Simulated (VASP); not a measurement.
**CoO: single point with PBE+U**

The system is CoO.

```
CELL_PARAMETERS angstrom
3.19765 0.00000 0.00000
-1.59882 2.76924 0.00000
0.00000 0.00000 5.22871
ATOMIC_POSITIONS crystal
Co 0.00000 0.00000 0.00347
Co 0.33333 0.66667 0.50336
O 0.00000 0.00000 0.37161
O 0.33333 0.66667 0.87156
```

```yaml
Program: VASP 6.6.1
Task: single point
Functional: PBE
Potentials_or_basis: VASP PAW PBE potentials, release 64 (Co, O)
Cutoff: 600 eV
k_mesh: 12 × 12 × 8
Occupations: gaussian, width 0.02 eV
Spin: no spin polarisation
Hubbard_terms: Co d U = 3.32 eV
```

```yaml
Pressure: -16.6 GPa
Largest_force: 0.041 eV/Å
Band_gap_on_the_k_mesh: zero (bands 15 and 16 overlap by 1.42 eV)
```

Forces in eV/Å, atoms in the order of the input:
```
Co   0.000  0.000 -0.041
Co   0.000  0.000 -0.038
O    0.000  0.000  0.040
O    0.000  0.000  0.039
```

Stress tensor (GPa, compression positive):
```
-18.75   0.00   0.00
  0.00 -18.75   0.00
  0.00   0.00 -12.19
```

Levels at points of the mesh, in eV from the Fermi level:
```tsv
k point	band 13	band 14	band 15	band 16	band 17	band 18
(0.00, 0.00, 0.00)	-0.98	0.41	0.41	0.50	1.31	1.41
(0.50, 0.00, 0.00)	-1.08	-0.87	-0.54	-0.38	0.33	0.63
(0.00, 0.00, 0.50)	0.10	0.10	0.90	0.90	0.90	0.90
(0.50, 0.00, 0.50)	-1.08	-1.08	0.11	0.11	0.14	0.14
```

Eigenvalues of the final occupation matrices:
```csv
site,spin,trace,eigenvalues
site 1 d,1,3.71,0.62 0.62 0.62 0.92 0.92
site 1 d,2,3.71,0.62 0.62 0.62 0.92 0.92
site 2 d,1,3.71,0.62 0.62 0.62 0.92 0.92
site 2 d,2,3.71,0.62 0.62 0.62 0.92 0.92
```

Run time: 4 min on 1 thread of Oxide Virtual Turin-like Processor, with other jobs on the host, peak memory 0.25 GiB.

Caveat: the stress differs along the axes, from -19 to -12 GPa; the run has no spin polarisation; U without spin polarisation on a metal has little footing. Spin polarisation is off, so any magnetic state and its effect on volume and gap are missing.
